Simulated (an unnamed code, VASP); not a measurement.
One calculation of H, two programs

```
CELL_PARAMETERS angstrom
9.00000 0.00000 0.00000
0.00000 9.50000 0.00000
0.00000 0.00000 10.00000
ATOMIC_POSITIONS crystal
H 0.50000 0.50000 0.46174
H 0.50000 0.50000 0.53826
```

Alike in both runs: functional LDA; k mesh 1 × 1 × 1; occupations fermi-dirac, width 0.05 eV; no spin polarisation.

The unnamed code relaxed the structure, and its values are those at the end. VASP's run is a single point on that final structure, the one shown.

|  | VASP | unnamed code |
| --- | --- | --- |
| version | VASP 6.6.1 | unnamed code |
| potentials or method | VASP PAW LDA potentials, release 64 (H), cutoff 400 eV | plane waves, PAW |
| valence electrons in the cell | 2 | 2 |

```csv
,VASP,unnamed code,unnamed code less VASP
rms of the force components (eV/Å),0.024,0.000,-0.0239
```

LDA's correlation is that of Perdew and Zunger in VASP and of Perdew and Wang (1992) in the unnamed code. The unnamed code's warnings: stress scf threshold loose.
